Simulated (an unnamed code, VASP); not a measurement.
## Zn: VASP beside the unnamed code

```xyz
1
Lattice="0.0000 1.9575 1.9575 1.9575 0.0000 1.9575 1.9575 1.9575 0.0000" Properties=species:S:1:pos:R:3 pbc="T T T"
Zn    0.0000    0.0000    0.0000
```

Alike in both runs: functional PBE; k mesh 6 × 6 × 6; occupations gaussian, width 0.02 eV; no spin polarisation.

The unnamed code relaxed the structure, and its values are those at the end. VASP's run is a single point on that final structure, the one shown.

```csv
,VASP,unnamed code
version,VASP 6.6.1,unnamed code
potentials or method,"VASP PAW PBE potentials, release 64 (Zn), cutoff 500 eV","scalar-relativistic, plane waves, PAW"
valence electrons in the cell,12,12
```

|  | VASP | unnamed code | unnamed code less VASP |
| --- | --- | --- | --- |
| gap on the k mesh at the Fermi level (eV) | none | none | - |
| pressure (GPa) | 0.4 | -0.1 | -0.42 |

A gap of «none» marks a metal or a gap that the smearing closes.

The k mesh is coarse, so the values compare programs but aren't converged.

Time and hardware:

- unnamed code: 4.7 s of wall time on 2 threads of an Intel Xeon Platinum 8488C (Sapphire Rapids), started by `dft run input.yaml --threads 2 --pin off --max-ram 5120MiB --backend cpu --events-out ev --progress --plain --runs-dir out`.

Each time is that of a single run on a host shared with other jobs, which can slow it. The unnamed code's time covers its whole relaxation, of 14 steps. The unnamed code was a development build. These times show the scale of the cost.
